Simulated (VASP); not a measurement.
# CdBr2N (a cell with a defect) in VASP: further runs, part 2 of 2

VASP 6.6.1. The steps go on from the part before.

### 3 Single point, r2SCAN, collinear spin, zero start

File POSCAR:

```
CdBr2N
1.0
   -4.2186530000     -0.0223620000     -0.0138930000
   -0.0087660000     -4.4078630000      4.3906740000
    0.0375280000      4.3827010000      4.3655120000
Cd N Br
1 1 2
Direct
    0.0086510000      0.9976820000      0.9473090000
    0.0263480000      0.2560730000      0.7766540000
    0.4863580000      0.1869310000      0.2150250000
    0.4866680000      0.8061260000      0.7228180000
```

File INCAR.step1:

```
PREC     = Accurate       # precision mode
ENCUT    = 520            # plane-wave cutoff, eV
ISMEAR   = -5             # smearing method
SIGMA    = 0.0186         # smearing width, eV
LREAL    = False          # projectors in reciprocal space
LASPH    = True           # aspherical terms in the spheres
NELM     = 150            # most SCF steps
ISPIN    = 2              # spin polarisation
MAGMOM   = 0 0 0 0        # initial moments
GGA      = PE             # functional
ALGO     = Normal         # electronic algorithm
EDIFF    = 1E-4           # SCF threshold, eV
LWAVE    = True           # write WAVECAR
LCHARG   = False          # write CHGCAR
```

File INCAR.step2:

```
PREC     = Accurate       # precision mode
ENCUT    = 520            # plane-wave cutoff, eV
EDIFF    = 1E-6           # SCF threshold, eV
ISMEAR   = 0              # smearing method
SIGMA    = 0.0186         # smearing width, eV
LREAL    = False          # projectors in reciprocal space
LASPH    = True           # aspherical terms in the spheres
NELM     = 150            # most SCF steps
ALGO     = Normal         # electronic algorithm
ISIF     = 2              # what is computed and relaxed
LWAVE    = False          # write WAVECAR
LCHARG   = False          # write CHGCAR
ISPIN    = 2              # spin polarisation
MAGMOM   = 0 0 0 0        # initial moments
LORBIT   = 11             # projections on sites
METAGGA  = R2SCAN         # meta-GGA
LMIXTAU  = True         
ISTART   = 1
```

File KPOINTS:

```
Automatic mesh
0
Gamma
  4 3 3
  0.5 0 0.5
```

Potentials or basis: VASP PAW PBE potentials, release 64 (Cd, N, Br).

Command:

```
$ cat potpaw_PBE.64/Cd/POTCAR potpaw_PBE.64/N/POTCAR potpaw_PBE.64/Br/POTCAR > POTCAR
$ cp INCAR.step1 INCAR
$ mpirun -np 1 vasp_std > vasp.out
$ cp INCAR.step2 INCAR
$ mpirun -np 1 vasp_std > vasp.out
```

OUTCAR:

```text
PREC = Accurate
   ENCUT = 520
   EDIFF = 1E-6
   ISMEAR = 0
   LREAL = False
   LASPH = True
   NELM = 150
   ISIF = 2
   ISPIN = 2
   LORBIT = 11
   METAGGA = R2SCAN
   ISTART = 1

 ion  position               nearest neighbor table
   1  0.009  0.998  0.947-   2 1.93   4 2.73   3 2.85   4 2.85   3 3.01
   2  0.026  0.256  0.777-   1 1.93
   3  0.486  0.187  0.215-   1 2.85   1 3.01
   4  0.487  0.806  0.723-   1 2.73   1 2.85

  LATTYP: Found a triclinic cell.
 ALAT       =     6.1860465104
 B/A-ratio  =     0.6819759819
 C/A-ratio  =     1.0057349577
 COS(alpha) =     0.0028403181
 COS(beta)  =     0.0039269353
 COS(gamma) =     0.0121458437

  Lattice vectors:

 A1 = (   0.0375280000,   4.3827010000,   4.3655120000)
 A2 = (   4.2186530000,   0.0223620000,   0.0138930000)
 A3 = (   0.0087660000,   4.4078630000,  -4.3906740000)

Analysis of symmetry for initial positions (statically):
=====================================================================
 Subroutine PRICEL returns:
 Original cell was already a primitive cell.

 Routine SETGRP: Setting up the symmetry group for a
 triclinic supercell.

 Subroutine GETGRP returns: Found  1 space group operations
 (whereof  1 operations were pure point group operations)
 out of a pool of  2 trial point group operations.

The static configuration has the point symmetry C_1 .

Analysis of symmetry for dynamics (positions and initial velocities):
=====================================================================
 Subroutine PRICEL returns:
 Original cell was already a primitive cell.

 Routine SETGRP: Setting up the symmetry group for a
 triclinic supercell.

 Subroutine GETGRP returns: Found  1 space group operations
 (whereof  1 operations were pure point group operations)
 out of a pool of  2 trial point group operations.

The dynamic configuration has the point symmetry C_1 .

Analysis of structural, dynamic, and magnetic symmetry:
=====================================================================
 Subroutine PRICEL returns:
 Original cell was already a primitive cell.

 Routine SETGRP: Setting up the symmetry group for a
 triclinic supercell.

 Subroutine GETGRP returns: Found  1 space group operations
 (whereof  1 operations were pure point group operations)
 out of a pool of  2 trial point group operations.

The overall configuration has the point symmetry C_1 .

 Subroutine INISYM returns: Found  1 space group operations
 (whereof  1 operations are pure point group operations),
 and found     1 'primitive' translations

----------------------------------------------------------------------------------------

                                     Primitive cell

  volume of cell :     162.3510

  direct lattice vectors                    reciprocal lattice vectors
[... 76 lines left out ...]
   ISTART =      1    job   : 0-new  1-cont  2-samecut
   ICHARG =      0    charge: 1-file 2-atom 10-const
   ISPIN  =      2    spin polarized calculation?
   LNONCOLLINEAR =      F non collinear calculations
   LSORBIT =      F    spin-orbit coupling
   LASPH  =      T    aspherical Exc in radial PAW
   ENCUT  =  520.0 eV  38.22 Ry    6.18 a.u.   7.84 11.57 11.50*2*pi/ulx,y,z
   NELM   =    150;   NELMIN=  2; NELMDL=  0     # of ELM steps
   EDIFF  = 0.1E-05   stopping-criterion for ELM
   LREAL  =      F    real-space projection
   EDIFFG = 0.1E-04   stopping-criterion for IOM
   NSW    =      0    number of steps for IOM
   IBRION =     -1    ionic relax: 0-MD 1-quasi-New 2-CG
   NFREE  =      0    steps in history (QN), initial steepest desc. (CG)
   ISIF   =      2    stress and relaxation
   ISYM   =      2    0-nonsym 1-usesym 2-fastsym
   POTIM  = 0.5000    time-step for ionic-motion
   TEBEG  =    0.0;   TEEND  =   0.0 temperature during run
   PSTRESS=    0.0 pullay stress
   NELECT =      31.0000    total number of electrons
   NUPDOWN=      -1.0000    fix difference up-down
   EMIN   =  10.00;   EMAX   =-10.00  energy-range for DOS
   EFERMI =   0.00;   METHOD = LEGACY
   ISMEAR =     0;   SIGMA  =   0.02  broadening in eV -4-tet -1-fermi 0-gaus
   EFERMI_NEDOS =   21; number of points for ismear=-14 and -15
   IALGO  =     38    algorithm
   IMIX   =      4    mixing-type and parameters
     AMIX     =   0.40;   BMIX     =  1.00
     AMIX_MAG =   1.60;   BMIX_MAG =  1.00
  volume/ion in A,a.u.               =      40.59       273.90
  Fermi-wavevector in a.u.,A,eV,Ry     =   0.942708  1.781459 12.091467  0.888698
  Thomas-Fermi vector in A             =   2.070344
   LORBIT       =     11    0 simple, 1 ext, 2 COOP (PROOUT), +10 PAW based schemes
   METAGGA = R2SCAN    functional components
   LHFCALC =     F    Hartree Fock is set to
   AEXX    =    0.0000 exact exchange contribution
   IVDW    =     0    specifies the selected vdW correction
   LEPSILON=     F    determine dielectric tensor
   LRPA    =     F    only Hartree local field effects (RPA)
 spin polarized calculation
 Gauss-broadening in eV      SIGMA  =   0.02
  energy-cutoff  :      520.00
  volume of cell :      162.35
 maximum number of plane-waves:      4397
   NGX = 15   NGY = 23   NGZ = 23

 number of electron      30.9999992 magnetization      -1.0000001

 Free energy of the ion-electron system (eV)
  ---------------------------------------------------
  ext. energy  EPLUGINS =         0.00000000
  ---------------------------------------------------
  free energy    TOTEN  =       -51.85969268 eV

  energy without entropy =      -51.85969268  energy(sigma->0) =      -51.85969268

 E-fermi :  -3.0504     XC(G=0):  -6.7771

 val. band max:       -3.1653643395   @ k =   0.3750   0.3333   0.5000
 cond. band min:      -2.6089888612   @ k =   0.3750   0.0000   0.1667
 fundamental gap:      0.5563754783
 Fermi energy:        -3.0504056599

 spin component 1

 k-point     1 :       0.1250    0.0000    0.1667
  band No.  band energies     occupation
      1     -16.7555      1.00000
      2     -16.4096      1.00000
      3     -15.6955      1.00000
      4     -10.8619      1.00000
      5     -10.8307      1.00000
      6     -10.7523      1.00000
[... 372 lines left out ...]
      5     -10.8316      1.00000
      6     -10.7537      1.00000
[... 11 lines left out ...]
     18       0.8887      0.00000
     19       4.1157      0.00000
 Fermi energy:        -3.0504056599

 spin component 2

 k-point     1 :       0.1250    0.0000    0.1667
  band No.  band energies     occupation
      1     -17.8048      1.00000
      2     -16.6542      1.00000
      3     -16.2690      1.00000
      4     -10.9786      1.00000
      5     -10.9452      1.00000
      6     -10.7237      1.00000
[... 373 lines left out ...]
      6     -10.7258      1.00000
[... 11 lines left out ...]
     18       1.0339      0.00000
     19       3.8833      0.00000

------------------------ aborting loop because EDIFF is reached ----------------------------------------

  FORCE on cell =-STRESS in cart. coord.  units (eV):
  Direction    XX          YY          ZZ          XY          YZ          ZX
  --------------------------------------------------------------------------------------
  -------------------------------------------------------------------------------------
  Total       -4.0726015      7.1533925     -1.9663029      0.2877027     -1.8894856      0.2485704
  in kB      -40.1908707     70.5939607    -19.4046540      2.8392226    -18.6465757      2.4530416
  external PRESSURE =       3.6661453 kB  Pullay stress =       0.0000000 kB

 VOLUME and BASIS-vectors are now :
 -----------------------------------------------------------------------------
  energy-cutoff  :      520.00
  volume of cell :      162.35
      direct lattice vectors                 reciprocal lattice vectors
    -4.218653000 -0.022362000 -0.013893000    -0.237051693  0.001250631  0.000782253
    -0.008766000 -4.407863000  4.390674000     0.000226255 -0.113433571  0.113878266
     0.037528000  4.382701000  4.365512000    -0.000981963  0.114091362  0.114536056

 POSITION                                       TOTAL-FORCE (eV/Angst)
 -----------------------------------------------------------------------------------
     -0.00969     -0.24607      8.51587         0.330262      3.647439     -0.525868
     -0.08425      2.27452      4.51446        -0.158424     -3.967919      0.877516
     -2.04534      0.10755      1.75269         0.005013     -0.013546     -0.647234
     -2.03302     -0.39628      6.68815        -0.176851      0.334026      0.295586
 -----------------------------------------------------------------------------------
    total drift:                                0.000804      0.000056      0.000258

  FREE ENERGIE OF THE ION-ELECTRON SYSTEM (eV)
  ---------------------------------------------------
  free  energy   TOTEN  =       -51.8596926758 eV

  energy  without entropy=      -51.8596926758  energy(sigma->0) =      -51.85969268

 total charge

# of ion       s       p       d       tot
------------------------------------------
    1        0.404   0.284   9.577  10.265
    2        1.360   2.019   0.000   3.379
    3        1.612   3.210   0.006   4.828
    4        1.611   3.230   0.009   4.850
--------------------------------------------------
tot          4.987   8.743   9.591  23.322

 magnetization (x)

# of ion       s       p       d       tot
------------------------------------------
    1        0.007   0.054   0.024   0.085
    2       -0.022  -0.809   0.000  -0.832
    3        0.001   0.088  -0.000   0.089
    4        0.000   0.034   0.000   0.034
--------------------------------------------------
tot         -0.014  -0.633   0.024  -0.623
```

It took 4.8 min on 1 thread of Intel Xeon 6975P-C (Granite Rapids), shared host; peak memory 0.41 GiB.

Results:

* Free energy: -51.8597 eV
* Pressure: 0.4 GPa
* Largest force: 4.067 eV/Å
* Band gap on the k mesh: 0.56 eV
* Net moment: -1.00 μB per cell
* Site moments: Cd +0.09; N -0.83; Br +0.09, +0.03 μB
* Valence electrons inside the program's atomic spheres: Cd 10.27; N 3.38; Br 4.83, 4.85

Forces in eV/Å, atoms in the order of the input:
```
Cd   0.330  3.647 -0.526
N   -0.158 -3.968  0.878
Br   0.005 -0.014 -0.647
Br  -0.177  0.334  0.296
```

Levels at points of the mesh, in eV from the valence-band top:
Spin up:
| k point | band 11 | band 12 | band 13 | band 14 | band 15 | band 16 | band 17 | band 18 | band 19 |
| --- | --- | --- | --- | --- | --- | --- | --- | --- | --- |
| (0.12, 0.00, 0.17) | -1.11 | -0.86 | -0.61 | -0.33 | -0.01 | 2.31 | 2.45 | 3.68 | 7.38 |
Spin down:
```
           k point  band 12  band 13  band 14  band 15  band 16  band 17  band 18  band 19
(0.12, 0.00, 0.17)    -0.95    -0.86    -0.51    -0.33    -0.19     0.86     3.75     7.25
```

Caveat: the PAW data sets were made with another functional, which shifts forces and pressure a little.
